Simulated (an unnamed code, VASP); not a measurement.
## Two plane-wave programs on GaP

```
Ga P
1.0
     0.00000    2.83329    2.83329
     2.83329    0.00000    2.83329
     2.83329    2.83329    0.00000
Ga P
1 1
Direct
  0.00000 0.00000 0.00000
  0.25000 0.25000 0.25000
```

Alike in both runs: task single point; functional PBE; k mesh 12 × 12 × 12; occupations gaussian, width 0.02 eV; no spin polarisation.

|  | VASP | unnamed code |
| --- | --- | --- |
| version | VASP 6.6.1 | unnamed code |
| potentials or method | VASP PAW PBE potentials, release 64 (Ga_d, P) | scalar-relativistic, plane waves, PAW |
| plane-wave cutoff (eV) | 500 | 420 |
| valence electrons in the cell | 18 | 18 |

```csv
,VASP,unnamed code,unnamed code less VASP
gap on the k mesh at the Fermi level (eV),0.89,0.89,+0.004
least direct gap on the mesh (eV),0.89,0.89,+0.004
pressure (GPa),-5.5,-5.4,+0.04
```

Time and hardware:

- unnamed code: 3.6 s of wall time on 1 thread of an Intel Xeon at 2.3 GHz, started by `dft run input.yaml --threads 1 --pin off --max-ram 3072MiB --backend cpu --events-out ev --progress --plain --runs-dir out`.

Each run was timed once on a host shared with other jobs, which can slow it. A time includes anything else that the run computed. The unnamed code was a development build.
